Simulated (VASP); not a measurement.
# PtS2 in VASP: single point with PBE

Aim: the single point of PtS2 with PBE.

Everything below comes from runs of VASP 6.6.1. Logs are shortened: lines on timing, memory, paths and dates and some standing lists are left out, and cuts for length are marked.

### Step 1. The cell of the first run

The cell holds a sheet with vacuum, 3 atoms: a = 3.524 Å, b = 3.524 Å, c = 18.492 Å, α = 90.00°, β = 90.00°, γ = 120.00°.

### Step 2. Single point, PBE, non-collinear spin, zero start, spin-orbit coupling

Input file INCAR:

```
ALGO = Normal
DIPOL = 0.5 0.5 0.500
EDIFF = 1E-6
ENCUT = 400
GGA = PE
GGA_COMPAT = F
IDIPOL = 3
ISIF = 2
ISMEAR = 0
LASPH = T
LCHARG = T
LDIPOL = T
LMAXMIX = 4
LORBIT = 11
LORBMOM = T
LREAL = F
LSORBIT = T
LVACPOTAV = T
LVHAR = T
LWAVE = F
MAGMOM = 0 0 0 0 0 0 0 0 0
NBANDS = 35
NELM = 200
NELMDL = -8
PREC = Accurate
SIGMA = 0.03
```

Input file KPOINTS:

```
k-points
0
Gamma
  12 12 1
```

Input file POSCAR:

```
PtS2
1.0
    3.5235577847      0.0000000000      0.0000000000
   -1.7617788924      3.0514905533      0.0000000000
    0.0000000000      0.0000000000     18.4923400962
S Pt
2 1
Direct
    0.3333333333      0.6666666667      0.4326115548
    0.6666666667      0.3333333333      0.5673884452
    0.0000000000      0.0000000000      0.5000000000
```

Potentials or basis: VASP PAW PBE potentials, release 64 (S, Pt).

Run with:

```sh
> cat potpaw_PBE.64/S/POTCAR potpaw_PBE.64/Pt/POTCAR > POTCAR
> mpirun -np 1 vasp_ncl > vasp.out
```

OUTCAR:

```text
EDIFF = 1E-6
   ENCUT = 400
   GGA = PE
   ISIF = 2
   ISMEAR = 0
   LASPH = T
   LORBIT = 11
   LREAL = F
   LSORBIT = T
   NELM = 200
   NELMDL = -8
   PREC = Accurate

 ion  position               nearest neighbor table
   1  0.333  0.667  0.433-   3 2.39   3 2.39   3 2.39
   2  0.667  0.333  0.567-   3 2.39   3 2.39   3 2.39
   3  0.000  0.000  0.500-   1 2.39   2 2.39   2 2.39   1 2.39   2 2.39   1 2.39

  LATTYP: Found a hexagonal cell.
 ALAT       =     3.5235577847
 C/A-ratio  =     5.2482011723

  Lattice vectors:

 A1 = (   3.5235577847,   0.0000000000,   0.0000000000)
 A2 = (  -1.7617788924,   3.0514905533,   0.0000000000)
 A3 = (   0.0000000000,   0.0000000000,  18.4923400962)

Analysis of symmetry for initial positions (statically):
=====================================================================
 Subroutine PRICEL returns:
 Original cell was already a primitive cell.

 Routine SETGRP: Setting up the symmetry group for a
 hexagonal supercell.

 Subroutine GETGRP returns: Found 12 space group operations
 (whereof 12 operations were pure point group operations)
 out of a pool of 24 trial point group operations.

The static configuration has the point symmetry D_3d.

Analysis of symmetry for dynamics (positions and initial velocities):
=====================================================================
 Subroutine PRICEL returns:
 Original cell was already a primitive cell.

 Routine SETGRP: Setting up the symmetry group for a
 hexagonal supercell.

 Subroutine GETGRP returns: Found 12 space group operations
 (whereof 12 operations were pure point group operations)
 out of a pool of 24 trial point group operations.

The dynamic configuration has the point symmetry D_3d.

Analysis of structural, dynamic, and magnetic symmetry:
=====================================================================
 Subroutine PRICEL returns:
 Original cell was already a primitive cell.

 Routine SETGRP: Setting up the symmetry group for a
 hexagonal supercell.

 Subroutine GETGRP returns: Found 12 space group operations
 (whereof 12 operations were pure point group operations)
 out of a pool of 24 trial point group operations.

The overall configuration has the point symmetry D_3d.

 Subroutine INISYM returns: Found 12 space group operations
 (whereof 12 operations are pure point group operations),
 and found     1 'primitive' translations

----------------------------------------------------------------------------------------

                                     Primitive cell

  volume of cell :     198.8316

  direct lattice vectors                    reciprocal lattice vectors
     3.523557785  0.000000000  0.000000000     0.283804059  0.163854350  0.000000000
    -1.761778892  3.051490553  0.000000000     0.000000000  0.327708699  0.000000000
     0.000000000  0.000000000 18.492340096     0.000000000  0.000000000  0.054076444

  length of vectors
     3.523557785  3.523557785 18.492340096     0.327708699  0.327708699  0.054076444

  position of ions in fractional coordinates (direct lattice)
     0.333333333  0.666666667  0.432611555
     0.666666667  0.333333333  0.567388445
     0.000000000  0.000000000  0.500000000

  ion indices of the primitive-cell ions
   primitive index   ion index
                 1           1
                 2           2
                 3           3

----------------------------------------------------------------------------------------

 KPOINTS: k-points

Automatic generation of k-mesh.
 Grid dimensions read from file:
 generate k-points for:   12   12    1

 Generating k-lattice:

  Cartesian coordinates                     Fractional coordinates (reciprocal lattice)
     0.023650338  0.013654529  0.000000000     0.083333333  0.000000000  0.000000000
[... 96 lines left out ...]

 number of electron      21.9999990 magnetization      -0.0000000     -0.0000000     -0.0000000

 dipolmoment           0.000000      0.000000     -0.000000 electrons x Angstroem

 Free energy of the ion-electron system (eV)
  ---------------------------------------------------
  ext. energy  EPLUGINS =         0.00000000
  ---------------------------------------------------
  free energy    TOTEN  =       -15.83100471 eV

  energy without entropy =      -15.83100471  energy(sigma->0) =      -15.83100471

 E-fermi :  -2.6944     XC(G=0):  -3.5707

 val. band max:       -2.8885383498   @ k =   0.1667  -0.0000   0.0000
 cond. band min:      -1.0944139426   @ k =   0.2500   0.0000   0.0000
 fundamental gap:      1.7941244072
 Fermi energy:        -2.6943717988

 k-point     1 :       0.0000    0.0000    0.0000
  band No.  band energies     occupation
      1     -17.0633      1.00000
      2     -17.0633      1.00000
      3     -14.8475      1.00000
      4     -14.8475      1.00000
      5      -8.8306      1.00000
      6      -8.8306      1.00000
[... 692 lines left out ...]
     33       6.5241      0.00000
     34       6.5241      0.00000
 [bands above 34 left out]

------------------------ aborting loop because EDIFF is reached ----------------------------------------

  FORCE on cell =-STRESS in cart. coord.  units (eV):
  Direction    XX          YY          ZZ          XY          YZ          ZX
  --------------------------------------------------------------------------------------
  -------------------------------------------------------------------------------------
  Total        1.2848077      1.2848077      0.3395660     -0.0000000      0.0000000      0.0000000
  in kB       10.3529331     10.3529331      2.7362107     -0.0000000      0.0000000      0.0000000
  external PRESSURE =       7.8140256 kB  Pullay stress =       0.0000000 kB

 VOLUME and BASIS-vectors are now :
 -----------------------------------------------------------------------------
  energy-cutoff  :      400.00
  volume of cell :      198.83
      direct lattice vectors                 reciprocal lattice vectors
     3.523557785  0.000000000  0.000000000     0.283804059  0.163854350  0.000000000
    -1.761778892  3.051490553  0.000000000     0.000000000  0.327708699  0.000000000
     0.000000000  0.000000000 18.492340096     0.000000000  0.000000000  0.054076444

 POSITION                                       TOTAL-FORCE (eV/Angst)
 -----------------------------------------------------------------------------------
     -0.00000      2.03433      8.00000         0.000000      0.000000     -0.146608
      1.76178      1.01716     10.49234        -0.000000      0.000000      0.146608
      0.00000      0.00000      9.24617        -0.000000      0.000000      0.000000
 -----------------------------------------------------------------------------------
    total drift:                               -0.000000      0.000000     -0.000000

  FREE ENERGIE OF THE ION-ELECTRON SYSTEM (eV)
  ---------------------------------------------------
  free  energy   TOTEN  =       -15.8310047068 eV

  energy  without entropy=      -15.8310047068  energy(sigma->0) =      -15.83100471

 vacuum level on the upper side and lower side of the slab         3.371         3.371

 orbital moment (x)

 # of ion     p       d       tot
 ----------------------------------------
  1         0.000   0.000   0.000
  2         0.000   0.000   0.000
  3         0.000   0.000   0.000
 ----------------------------------------
            0.000   0.000   0.000

 orbital moment (y)

 # of ion     p       d       tot
 ----------------------------------------
  1        -0.000   0.000  -0.000
  2         0.000   0.000   0.000
  3         0.000   0.000   0.000
 ----------------------------------------
            0.000   0.000   0.000

 orbital moment (z)

 # of ion     p       d       tot
 ----------------------------------------
  1         0.000   0.000   0.000
  2         0.000   0.000   0.000
  3         0.000   0.000   0.000
 ----------------------------------------
            0.000   0.000   0.000

 Spin-Orbit-Coupling matrix elements

 Ion:    1  E_soc:      0.0008680
 l=   1
     0.0000000     0.0001194     0.0001951
     0.0001194     0.0000000     0.0001194
     0.0001951     0.0001194     0.0000000
 l=   2
     0.0000000     0.0000000     0.0000000     0.0000000     0.0000000
     0.0000000     0.0000000     0.0000000     0.0000000     0.0000000
     0.0000000     0.0000000     0.0000000     0.0000000     0.0000000
     0.0000000     0.0000000     0.0000000     0.0000000     0.0000000
     0.0000000     0.0000000     0.0000000     0.0000000     0.0000000
 l=   3
     0.0000000     0.0000000     0.0000000     0.0000000     0.0000000     0.0000000     0.0000000
     0.0000000     0.0000000     0.0000000     0.0000000     0.0000000     0.0000000     0.0000000
     0.0000000     0.0000000     0.0000000     0.0000000     0.0000000     0.0000000     0.0000000
     0.0000000     0.0000000     0.0000000     0.0000000     0.0000000     0.0000000     0.0000000
[... 29 lines left out ...]
 l=   2
     0.0000000    -0.0211486     0.0000000    -0.0211486    -0.0701181
    -0.0211486     0.0000000    -0.0511639    -0.0255051    -0.0211486
     0.0000000    -0.0511639     0.0000000    -0.0511639     0.0000000
    -0.0211486    -0.0255051    -0.0511639     0.0000000    -0.0211486
    -0.0701181    -0.0211486     0.0000000    -0.0211486     0.0000000
 l=   3
     0.0000000     0.0000000     0.0000000     0.0000000     0.0000000     0.0000000     0.0000000
     0.0000000     0.0000000     0.0000000     0.0000000     0.0000000     0.0000000     0.0000000
     0.0000000     0.0000000     0.0000000     0.0000000     0.0000000     0.0000000     0.0000000
     0.0000000     0.0000000     0.0000000     0.0000000     0.0000000     0.0000000     0.0000000
     0.0000000     0.0000000     0.0000000     0.0000000     0.0000000     0.0000000     0.0000000
     0.0000000     0.0000000     0.0000000     0.0000000     0.0000000     0.0000000     0.0000000
     0.0000000     0.0000000     0.0000000     0.0000000     0.0000000     0.0000000     0.0000000

 total charge

# of ion       s       p       d       tot
------------------------------------------
    1        1.358   2.287   0.000   3.645
    2        1.358   2.287   0.000   3.645
    3        0.700   0.807   7.954   9.461
--------------------------------------------------
tot          3.417   5.380   7.954  16.751

 magnetization (x)

# of ion       s       p       d       tot
------------------------------------------
    1        0.000   0.000   0.000   0.000
    2        0.000  -0.000   0.000  -0.000
    3        0.000   0.000   0.000   0.000
--------------------------------------------------
tot          0.000  -0.000   0.000  -0.000

 magnetization (y)

# of ion       s       p       d       tot
------------------------------------------
    1        0.000   0.000   0.000   0.000
    2       -0.000   0.000   0.000  -0.000
    3        0.000   0.000  -0.000  -0.000
--------------------------------------------------
tot          0.000   0.000  -0.000  -0.000

 magnetization (z)

# of ion       s       p       d       tot
------------------------------------------
    1        0.000   0.000   0.000   0.000
    2        0.000   0.000   0.000   0.000
    3        0.000   0.000  -0.000  -0.000
--------------------------------------------------
tot          0.000   0.000  -0.000  -0.000
```

Wall time 11 min (1 thread of Oxide Virtual Turin-like, shared host); peak memory 0.58 GiB.

What came out:

- Free energy: -15.8310 eV
- Largest force: 0.147 eV/Å
- Net moment: 0.00 μB per cell
- Valence electrons inside the program's atomic spheres: S 3.65; Pt 9.46

Forces in eV/Å, atoms in the order of the input:
```
S    0.000  0.000 -0.147
S    0.000  0.000  0.147
Pt   0.000  0.000  0.000
```

Moments on the atoms (μB; x, y, z):
```
S   0.00 0.00 0.00
S   0.00 0.00 0.00
Pt  0.00 0.00 0.00
```
